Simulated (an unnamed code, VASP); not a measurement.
## Zr2Ga2O3: VASP beside the unnamed code

```xyz
28
Lattice="3.0902 0.0000 0.0000 0.0000 5.8866 0.0000 0.0000 0.0000 32.2942" Properties=species:S:1:pos:R:3 pbc="T T T"
O     1.5451    1.7402    6.0262
O     1.5451    4.2754    6.0445
O     0.0000    2.9847    8.2344
O     0.0000    0.0804    7.9833
O     1.5451    4.6614   10.1216
O     1.5451    1.3807   10.1908
O     0.0000    0.2064   12.0583
O     0.0000    2.7868   12.1387
O     1.5451    1.5526   14.3109
O     1.5451    4.4919   13.9925
O     0.0000    1.8112   17.2760
O     0.0000    5.5270   16.1142
Ga    0.0000    3.0052    6.3041
Ga    1.5451    0.0689    6.9060
Ga    1.5451    3.0213    9.2540
Ga    0.0000    5.8850    9.9530
Ga    1.5451    1.5745   12.2438
Ga    0.0000    4.4423   12.9615
Ga    0.0000    1.4040   15.3589
Ga    1.5451    4.2366   15.9445
Zr    1.5451    2.7909   18.4444
Zr    0.0000    5.8011   18.3526
Zr    1.5451    1.1162   20.9909
Zr    0.0000    4.0614   20.9604
Zr    1.5451    2.6882   23.6508
Zr    0.0000    5.6775   23.5877
Zr    1.5451    0.9194   26.0341
Zr    0.0000    3.9338   26.0286
```

Alike in both runs: functional PBE; k mesh 8 × 4 × 1; occupations methfessel-paxton of order 1, width 0.1 eV; no spin polarisation.

The unnamed code relaxed the structure, and its values are those at the end. VASP's run is a single point on that final structure, the one shown.

```csv
,VASP,unnamed code
version,VASP 6.6.1,unnamed code
potentials or method,"VASP PAW PBE potentials, release 64 (O, Ga_d, Zr_sv)","scalar-relativistic, plane waves, PAW"
plane-wave cutoff (eV),520,420
valence electrons in the cell,272,272
```

```csv
,VASP,unnamed code,unnamed code less VASP
gap on the k mesh at the Fermi level (eV),none,none,-
rms of the force components (eV/Å),0.015,0.006,-0.0082
```

A gap of «none» marks a metal or a gap that the smearing closes. The unnamed code's warnings: vacuum below fermi, vacuum density over bound.

Cost of the runs:

- unnamed code: 5.6 min of wall time on 4 threads of an AMD EPYC 9R45 (Zen 5), started by `dft run input.yaml --threads 4 --pin off --max-ram 11264MiB --backend cpu --events-out ev --progress --plain --runs-dir out`.

Each time is that of a single run on a host shared with other jobs, which can slow it. The unnamed code's time covers its whole relaxation, of 17 steps. The unnamed code was a development build.
